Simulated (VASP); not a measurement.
# BiPt (P1) in VASP: a series of runs

The runs below take BiPt through single point, with LDA.

All numbers are computed with VASP 6.6.1; they aren't measurements. Logs are shortened: lines on timing, memory, paths and dates and some standing lists are left out, and cuts for length are marked.

## (1) The cell of the first run

The typed cell holds 4 atoms: a = 4.315 Å, b = 4.315 Å, c = 5.490 Å, α = 90.00°, β = 90.00°, γ = 120.00°.

## (2) Single point, LDA

INCAR reads:

```
PREC = Accurate
ENCUT = 520
EDIFF = 1E-6
ISMEAR = -1
SIGMA = 0.1
LREAL = False
LASPH = True
NELM = 80
ALGO = Normal
ISIF = 2
LWAVE = False
LCHARG = False
NBANDS = 33
```

KPOINTS reads:

```
Automatic mesh
0
Gamma
  4 4 3
```

POSCAR reads:

```
BiPt
1.0
    4.3150000000      0.0000000000      0.0000000000
   -2.1575000000      3.7369000000      0.0000000000
    0.0000000000      0.0000000000      5.4900000000
Bi Pt
2 2
Direct
    0.3522300000      0.6858200000      0.2511100000
    0.6438439851      0.2945979702      0.7397300000
    0.9974700000      0.9813400000      0.0229800000
    0.9761000000      0.9901900000      0.4734900000
```

Potentials or basis: VASP PAW LDA potentials, release 64 (Bi_d, Pt).

On the command line:

```console
> cat potpaw_LDA.64/Bi_d/POTCAR potpaw_LDA.64/Pt/POTCAR > POTCAR
> mpirun -np 1 vasp_std > vasp.out
```

OUTCAR:

```text
PREC = Accurate
   ENCUT = 520
   EDIFF = 1E-6
   ISMEAR = -1
   LREAL = False
   LASPH = True
   NELM = 80
   ISIF = 2

 ion  position               nearest neighbor table
   1  0.352  0.686  0.251-   4 2.63   3 2.72   3 2.74   4 2.83   4 2.87   3 2.92   2 3.52   2 3.61
                             2 3.71   2 3.77   2 3.80   2 3.86
   2  0.644  0.295  0.740-   4 2.79   3 2.87   4 2.89   3 2.94   4 2.98   3 3.00   1 3.52   1 3.61
                             1 3.71   1 3.77   1 3.80   1 3.86
   3  0.997  0.981  0.023-   4 2.48   1 2.72   1 2.74   2 2.87   1 2.92   2 2.94   2 3.00   4 3.02

   4  0.976  0.990  0.473-   3 2.48   1 2.63   2 2.79   1 2.83   1 2.87   2 2.89   2 2.98   3 3.02

  LATTYP: Found a hexagonal cell.
 ALAT       =     4.3150000000
 C/A-ratio  =     1.2723059096

  Lattice vectors:

 A1 = (   4.3150000000,   0.0000000000,   0.0000000000)
 A2 = (  -2.1575000000,   3.7369000000,   0.0000000000)
 A3 = (   0.0000000000,   0.0000000000,   5.4900000000)

Analysis of symmetry for initial positions (statically):
=====================================================================
 Subroutine PRICEL returns:
 Original cell was already a primitive cell.

 Routine SETGRP: Setting up the symmetry group for a
 hexagonal supercell.

 Subroutine GETGRP returns: Found  1 space group operations
 (whereof  1 operations were pure point group operations)
 out of a pool of 24 trial point group operations.

The static configuration has the point symmetry C_1 .

Analysis of symmetry for dynamics (positions and initial velocities):
=====================================================================
 Subroutine PRICEL returns:
 Original cell was already a primitive cell.

 Routine SETGRP: Setting up the symmetry group for a
 hexagonal supercell.

 Subroutine GETGRP returns: Found  1 space group operations
 (whereof  1 operations were pure point group operations)
 out of a pool of 24 trial point group operations.

The dynamic configuration has the point symmetry C_1 .

 Subroutine INISYM returns: Found  1 space group operations
 (whereof  1 operations are pure point group operations),
 and found     1 'primitive' translations

----------------------------------------------------------------------------------------

                                     Primitive cell

  volume of cell :      88.5247

  direct lattice vectors                    reciprocal lattice vectors
     4.315000000  0.000000000  0.000000000     0.231749710  0.133800744  0.000000000
    -2.157500000  3.736900000  0.000000000     0.000000000  0.267601488  0.000000000
     0.000000000  0.000000000  5.490000000     0.000000000  0.000000000  0.182149362

  length of vectors
     4.315000000  4.315000331  5.490000000     0.267601508  0.267601488  0.182149362

  position of ions in fractional coordinates (direct lattice)
     0.352230000  0.685820000  0.251110000
     0.643843985  0.294597970  0.739730000
     0.997470000  0.981340000  0.022980000
     0.976100000  0.990190000  0.473490000

  ion indices of the primitive-cell ions
   primitive index   ion index
                 1           1
                 2           2
                 3           3
                 4           4

----------------------------------------------------------------------------------------

 KPOINTS: Automatic mesh

Automatic generation of k-mesh.
 Grid dimensions read from file:
 generate k-points for:    4    4    3

 Generating k-lattice:

  Cartesian coordinates                     Fractional coordinates (reciprocal lattice)
     0.057937428  0.033450186  0.000000000     0.250000000  0.000000000  0.000000000
     0.000000000  0.066900372  0.000000000     0.000000000  0.250000000  0.000000000
     0.000000000  0.000000000  0.060716454     0.000000000  0.000000000  0.333333333

  Length of vectors
     0.066900377  0.066900372  0.060716454

  Shift w.r.t. Gamma in fractional coordinates (k-lattice)
     0.000000000  0.000000000  0.000000000

 Subroutine IBZKPT returns following result:
 ===========================================

 Found     26 irreducible k-points:

 Following reciprocal coordinates:
            Coordinates               Weight
  0.000000  0.000000  0.000000      1.000000
  0.250000  0.000000  0.000000      2.000000
  0.000000  0.250000  0.000000      2.000000
 -0.250000  0.250000  0.000000      2.000000
  0.500000  0.000000  0.000000      1.000000
  0.000000  0.500000  0.000000      1.000000
[... 16 lines left out ...]
  0.500000  0.250000  0.333333      2.000000
 -0.250000 -0.250000  0.333333      2.000000
 [... further k-points ...]
   k-points           NKPTS =     26   k-points in BZ     NKDIM =     26   number of bands    NBANDS=     33
   number of dos      NEDOS =    301   number of ions     NIONS =      4
   total plane-waves  NPLWV =  43008
   dimension x,y,z NGX =    32 NGY =   32 NGZ =   42
   dimension x,y,z NGXF=    64 NGYF=   64 NGZF=   84
   ions per type =               2   2
   NGX,Y,Z   is equivalent  to a cutoff of  12.33, 12.33, 12.72 a.u.
   NGXF,Y,Z  is equivalent  to a cutoff of  24.66, 24.66, 25.44 a.u.
 SYSTEM =  unknown system
   PREC   = accura    normal or accurate (medium, high low for compatibility)
   ISTART =      0    job   : 0-new  1-cont  2-samecut
   ICHARG =      2    charge: 1-file 2-atom 10-const
   ISPIN  =      1    spin polarized calculation?
   LNONCOLLINEAR =      F non collinear calculations
   LSORBIT =      F    spin-orbit coupling
   LASPH  =      T    aspherical Exc in radial PAW
   ENCUT  =  520.0 eV  38.22 Ry    6.18 a.u.   8.02  8.02 10.21*2*pi/ulx,y,z
   NELM   =     80;   NELMIN=  2; NELMDL= -5     # of ELM steps
   EDIFF  = 0.1E-05   stopping-criterion for ELM
   LREAL  =      F    real-space projection
   EDIFFG = 0.1E-04   stopping-criterion for IOM
   NSW    =      0    number of steps for IOM
   IBRION =     -1    ionic relax: 0-MD 1-quasi-New 2-CG
   NFREE  =      0    steps in history (QN), initial steepest desc. (CG)
   ISIF   =      2    stress and relaxation
   ISYM   =      2    0-nonsym 1-usesym 2-fastsym
   POTIM  = 0.5000    time-step for ionic-motion
   TEBEG  =    0.0;   TEEND  =   0.0 temperature during run
   PSTRESS=    0.0 pullay stress
   NELECT =      50.0000    total number of electrons
   NUPDOWN=      -1.0000    fix difference up-down
   EMIN   =  10.00;   EMAX   =-10.00  energy-range for DOS
   EFERMI =   0.00;   METHOD = LEGACY
   ISMEAR =    -1;   SIGMA  =   0.10  broadening in eV -4-tet -1-fermi 0-gaus
   EFERMI_NEDOS =   21; number of points for ismear=-14 and -15
   IALGO  =     38    algorithm
   IMIX   =      4    mixing-type and parameters
     AMIX     =   0.40;   BMIX     =  1.00
     AMIX_MAG =   1.60;   BMIX_MAG =  1.00
  volume/ion in A,a.u.               =      22.13       149.35
  Fermi-wavevector in a.u.,A,eV,Ry     =   1.353246  2.557263 24.915991  1.831274
  Thomas-Fermi vector in A             =   2.480517
   LORBIT       =      0    0 simple, 1 ext, 2 COOP (PROOUT), +10 PAW based schemes
   GGA     = CA    functional components
   LHFCALC =     F    Hartree Fock is set to
   AEXX    =    0.0000 exact exchange contribution
   IVDW    =     0    specifies the selected vdW correction
   LEPSILON=     F    determine dielectric tensor
   LRPA    =     F    only Hartree local field effects (RPA)
 non-spin polarized calculation
  energy-cutoff  :      520.00
  volume of cell :       88.52
 maximum number of plane-waves:      2410
   NGX = 17   NGY = 17   NGZ = 21

 number of electron      49.9999997 magnetization

 Free energy of the ion-electron system (eV)
  ---------------------------------------------------
  ext. energy  EPLUGINS =         0.00000000
  ---------------------------------------------------
  free energy    TOTEN  =       -24.67848301 eV

  energy without entropy =      -24.62075908  energy(sigma->0) =      -24.64962105

 E-fermi :   9.3610     XC(G=0): -11.7070

 val. band max:        9.3397397482   @ k =   0.2500  -0.2500   0.3333
 cond. band min:       9.3834410182   @ k =  -0.2500   0.0000   0.3333
 fundamental gap:      0.0437012700
 Fermi energy:         9.3609905996

 k-point     1 :       0.0000    0.0000    0.0000
  band No.  band energies     occupation
      1     -13.6918      2.00000
      2     -13.6837      2.00000
      3     -13.6715      2.00000
      4     -13.6687      2.00000
      5     -13.6423      2.00000
      6     -13.5522      2.00000
[... 25 lines left out ...]
     32      15.6581      0.00000
     33      17.1485      0.00000

 k-point     2 :       0.2500    0.0000    0.0000
  band No.  band energies     occupation
      1     -13.6880      2.00000
      2     -13.6857      2.00000
      3     -13.6687      2.00000
      4     -13.6627      2.00000
      5     -13.6399      2.00000
      6     -13.5496      2.00000
[... 25 lines left out ...]
     32      15.9305      0.00000
     33      16.0791      0.00000

 k-point     3 :       0.0000    0.2500    0.0000
  band No.  band energies     occupation
      1     -13.6850      2.00000
      2     -13.6804      2.00000
      3     -13.6688      2.00000
      4     -13.6677      2.00000
      5     -13.6407      2.00000
      6     -13.5474      2.00000
[... 25 lines left out ...]
     32      15.9580      0.00000
     33      16.2182      0.00000

 k-point     4 :      -0.2500    0.2500    0.0000
  band No.  band energies     occupation
      1     -13.6862      2.00000
      2     -13.6809      2.00000
      3     -13.6702      2.00000
      4     -13.6670      2.00000
      5     -13.6390      2.00000
      6     -13.5515      2.00000
[... 25 lines left out ...]
     32      15.9543      0.00000
     33      16.0744      0.00000

 k-point     5 :       0.5000    0.0000    0.0000
  band No.  band energies     occupation
      1     -13.6941      2.00000
      2     -13.6817      2.00000
      3     -13.6773      2.00000
      4     -13.6545      2.00000
      5     -13.6349      2.00000
      6     -13.5466      2.00000
[... 604 lines left out ...]
 k-point    22 :      -0.2500    0.5000    0.3333
  band No.  band energies     occupation
      1     -13.6814      2.00000
      2     -13.6716      2.00000
      3     -13.6685      2.00000
      4     -13.6625      2.00000
      5     -13.6397      2.00000
      6     -13.5534      2.00000
[... 25 lines left out ...]
     32      16.6007      0.00000
     33      17.2885      0.00000

 k-point    23 :       0.5000    0.2500    0.3333
  band No.  band energies     occupation
      1     -13.6836      2.00000
      2     -13.6765      2.00000
      3     -13.6672      2.00000
      4     -13.6623      2.00000
      5     -13.6389      2.00000
      6     -13.5477      2.00000
[... 25 lines left out ...]
     32      16.3733      0.00000
     33      17.0764      0.00000

 k-point    24 :      -0.2500   -0.2500    0.3333
  band No.  band energies     occupation
      1     -13.6823      2.00000
      2     -13.6775      2.00000
      3     -13.6660      2.00000
      4     -13.6599      2.00000
      5     -13.6391      2.00000
      6     -13.5514      2.00000
[... 25 lines left out ...]
     32      16.5626      0.00000
     33      17.2701      0.00000

 [... further k-points ...]
[... 5 lines left out ...]
  --------------------------------------------------------------------------------------
  -------------------------------------------------------------------------------------
  Total        3.4308364      0.1287272      4.0232804      0.7374931      0.3684904     -0.0767515
  in kB       62.0934764      2.3297872     72.8159062     13.3476219      6.6691759     -1.3890973
  external PRESSURE =      45.7463899 kB  Pullay stress =       0.0000000 kB

 VOLUME and BASIS-vectors are now :
 -----------------------------------------------------------------------------
  energy-cutoff  :      520.00
  volume of cell :       88.52
      direct lattice vectors                 reciprocal lattice vectors
     4.315000000  0.000000000  0.000000000     0.231749710  0.133800744  0.000000000
    -2.157500000  3.736900000  0.000000000     0.000000000  0.267601488  0.000000000
     0.000000000  0.000000000  5.490000000     0.000000000  0.000000000  0.182149362

 POSITION                                       TOTAL-FORCE (eV/Angst)
 -----------------------------------------------------------------------------------
      0.04022      2.56284      1.37859        -0.834148     -1.180825     -0.307774
      2.14259      1.10088      4.06112        -0.057908      0.506319      0.329516
      2.18684      3.66717      0.12616         0.174966      0.337827     -3.641901
      2.07554      3.70024      2.59946         0.717089      0.336679      3.620159
 -----------------------------------------------------------------------------------
    total drift:                               -0.000099     -0.000302      0.000275

  FREE ENERGIE OF THE ION-ELECTRON SYSTEM (eV)
  ---------------------------------------------------
  free  energy   TOTEN  =       -24.6784830128 eV

  energy  without entropy=      -24.6207590827  energy(sigma->0) =      -24.64962105
```

Run time: 22 s. Hardware: 1 thread of Intel Xeon 6975P-C (Granite Rapids), shared host; peak memory 0.2 GiB.

Results:

```yaml
Free_energy: -24.6785 eV
Pressure: 4.6 GPa
Largest_force: 3.706 eV/Å
Band_gap_on_the_k_mesh: zero (band 25 reaches 10.74 eV, above the bottom of band 26 at 7.80 eV)
```

Forces in eV/Å, atoms in the order of the input:
```
Bi  -0.834 -1.181 -0.308
Bi  -0.058  0.506  0.330
Pt   0.175  0.338 -3.642
Pt   0.717  0.337  3.620
```

Levels at points of the mesh, in eV from the Fermi level:
| k point | band 22 | band 23 | band 24 | band 25 | band 26 | band 27 | band 28 | band 29 |
| --- | --- | --- | --- | --- | --- | --- | --- | --- |
| (0.00, 0.00, 0.00) | -1.64 | -0.14 | 0.65 | 0.96 | 1.80 | 2.35 | 2.93 | 3.20 |
| (0.50, 0.00, 0.00) | -2.59 | -2.40 | -1.70 | -1.61 | -1.56 | 2.28 | 3.81 | 4.30 |
| (0.00, 0.50, 0.00) | -2.50 | -2.25 | -1.75 | -1.50 | -1.42 | 1.93 | 3.96 | 4.27 |
| (0.50, 0.50, 0.00) | -2.55 | -2.35 | -1.70 | -1.58 | -1.51 | 2.18 | 3.75 | 4.24 |

Caveat: the k points lie up to 0.42 Å⁻¹ apart; spin-orbit coupling is left out, which moves the levels of the heavy elements; forces of over 1 eV/Å act on the atoms, so gaps and moduli don't describe the material at rest.

## (3) Single point, LDA

This run uses another cell than the first one, of 22.24 Å³/atom, 1.005 times its volume.

INCAR, as its differences from that of step 2:

```diff
@@ -2,3 +2,3 @@
 ENCUT = 520
-EDIFF = 1E-6
+EDIFF = 1E-7
 ISMEAR = -1
```

KPOINTS is that of step 2.

POSCAR reads:

```
BiPt
1.0
    4.3221797137      0.0000000000      0.0000000000
   -2.1610898569      3.7431178151      0.0000000000
    0.0000000000      0.0000000000      5.4991347922
Bi Pt
2 2
Direct
    0.3522300000      0.6858200000      0.2511100000
    0.6465200000      0.2999500000      0.7397300000
    0.9974700000      0.9813400000      0.0229800000
    0.9761000000      0.9901900000      0.4734900000
```

Potentials or basis: VASP PAW LDA potentials, release 64 (Bi_d, Pt).

On the command line:

```console
> cat potpaw_LDA.64/Bi_d/POTCAR potpaw_LDA.64/Pt/POTCAR > POTCAR
> mpirun -np 1 vasp_std > vasp.out
```

Wall time 26 s (1 thread of Intel Xeon 6975P-C (Granite Rapids), shared host); peak memory 0.21 GiB.

The run converged. Its results:

```
Free energy            : -24.6995 eV
Pressure               : 3.8 GPa
Largest force          : 3.642 eV/Å
Band gap on the k mesh : zero (band 25 reaches 10.67 eV, above the bottom of band 26 at 7.73 eV)
```

Forces on the atoms (eV/Å):
```
Bi  -0.815 -1.137 -0.297
Bi  -0.053  0.411  0.312
Pt   0.174  0.358 -3.571
Pt   0.693  0.367  3.557
```

Stress tensor (GPa, compression positive):
```
 5.26  1.30 -0.10
 1.30 -0.32  0.63
-0.10  0.63  6.38
```

Levels at points of the mesh, in eV from the Fermi level:
```
           k point  band 23  band 24  band 25  band 26  band 27  band 28
(0.00, 0.00, 0.00)    -0.11     0.61     0.94     1.76     2.33     2.91
(0.50, 0.00, 0.00)    -2.39    -1.69    -1.61    -1.56     2.24     3.84
(0.00, 0.50, 0.00)    -2.25    -1.74    -1.52    -1.42     1.93     3.95
(0.50, 0.50, 0.00)    -2.34    -1.69    -1.58    -1.51     2.15     3.76
```

Caveat: the k points lie up to 0.42 Å⁻¹ apart; spin-orbit coupling is left out, which moves the levels of the heavy elements; forces of over 1 eV/Å act on the atoms, so gaps and moduli don't describe the material at rest.
